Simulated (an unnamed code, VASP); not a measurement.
**Cu in VASP and in the unnamed code**

```
CELL_PARAMETERS angstrom
2.41796 0.00000 0.00000
-1.20898 2.09401 0.00000
0.00000 0.00000 3.96140
ATOMIC_POSITIONS crystal
Cu 0.33333 0.66667 0.25000
Cu 0.66667 0.33333 0.75000
```

Alike in both runs: task single point; functional LDA; k mesh 16 × 16 × 9; occupations fermi-dirac, width 0.1 eV; no spin polarisation.

|  | VASP | unnamed code |
| --- | --- | --- |
| version | VASP 6.6.1 | unnamed code |
| potentials or method | VASP PAW LDA potentials, release 64 (Cu), cutoff 520 eV | plane waves (420 eV) with PAW, scalar-relativistic |
| valence electrons in the cell | 22 | 38 |

```tsv
	VASP	unnamed code	unnamed code less VASP
pressure (GPa)	20.2	19.2	-0.95
traceless stress, the component that is largest in VASP (GPa)	-0.26	-0.20	+0.060
```

LDA's correlation is that of Perdew and Zunger in VASP and of Perdew and Wang (1992) in the unnamed code. VASP's potentials hold 22 valence electrons a cell and the unnamed code's 38, so a difference there can come from the potentials and not from the codes.
